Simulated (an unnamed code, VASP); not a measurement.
## ZnCu3: VASP beside the unnamed code

```xyz
4
Lattice="2.5665 0.0000 0.0000 0.0000 2.5665 0.0000 0.0000 0.0000 21.4444" Properties=species:S:1:pos:R:3 pbc="T T T"
Cu    0.6416    0.6416    8.0432
Cu    0.6416    0.6416   11.6382
Cu    1.9249    1.9249   13.4012
Zn    1.9249    1.9249    9.8062
```

Alike in both runs: task single point; functional PBE; k mesh 14 × 14 × 1; occupations fermi-dirac, width 0.1 eV; no spin polarisation.

```csv
,VASP,unnamed code
version,VASP 6.6.1,unnamed code
potentials or method,"VASP PAW PBE potentials, release 64 (Cu, Zn), cutoff 520 eV","all-electron LAPW, scalar-relativistic"
```

The unnamed code gave:

```
rms of the force components (eV/Å) : 0.120
```

Problem. Estimate VASP's values.

Solution. rms of the force components (eV/Å): 0.131.

The unnamed code ran all-electron here, and VASP with PAW potentials.

Run times:

|  | VASP | unnamed code |
| --- | --- | --- |
| wall time | not given | 115 s |
| run on | 1 core | 1 thread |
| processor | Intel Xeon Platinum 8488C (Sapphire Rapids) | Intel Xeon Platinum 8375C (Ice Lake) |
| launch command | `mpirun -np 1 vasp_std > vasp.out` | `dft run input.yaml --threads 1 --pin off --max-ram 3584MiB --backend cpu --events-out ev --progress --plain --runs-dir out` |

Each run was timed once on a host shared with other jobs, which can slow it. A time includes anything else that the run computed. The unnamed code was a development build.
